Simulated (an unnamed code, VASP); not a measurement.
Si3C2: VASP beside the unnamed code

```
Si C
1.0
     1.47649    0.85245    6.58738
    -1.47649    0.85245    6.58738
     0.00000   -1.70490    6.58738
Si C
3 2
Cartesian
  0.0000 0.0000 5.6178
  0.0000 0.0000 9.8811
  0.0000 0.0000 14.1443
  0.0000 0.0000 17.7175
  0.0000 0.0000 2.0446
```

Alike in both runs: functional PBE; k mesh 12 × 12 × 12; occupations gaussian, width 0.1 eV; no spin polarisation.

The unnamed code relaxed the structure, and its values are those at the end. VASP's run is a single point on that final structure, the one shown.

```csv
,VASP,unnamed code
version,VASP 6.6.1,unnamed code
potentials or method,"VASP PAW PBE potentials, release 64 (Si, C)","scalar-relativistic, plane waves, PAW"
plane-wave cutoff (eV),520,420
valence electrons in the cell,20,20
```

The unnamed code gave:

- gap on the k mesh at the Fermi level (eV): none
- pressure (GPa): 0.0
- rms of the force components (eV/Å): 0.000

Q: Which values does VASP return?

A: gap on the k mesh at the Fermi level (eV): none; pressure (GPa): 0.1; rms of the force components (eV/Å): 0.004.

A gap of «none» marks a metal or a gap that the smearing closes.

Time and hardware:

|  | VASP | unnamed code |
| --- | --- | --- |
| wall time | not given | 77 s |
| run on | 1 core | 1 thread |
| processor | Intel Xeon Platinum 8559C (Emerald Rapids) | Intel Xeon at 2.7 GHz |
| launch command | `mpirun -np 1 vasp_std > vasp.out` | `dft run input.yaml --threads 1 --pin off --max-ram 2560MiB --backend cpu --events-out ev --progress --plain --runs-dir out` |

Each run was timed once on a host shared with other jobs, which can slow it. The unnamed code's time covers its whole relaxation, of 8 steps. The unnamed code was a development build.
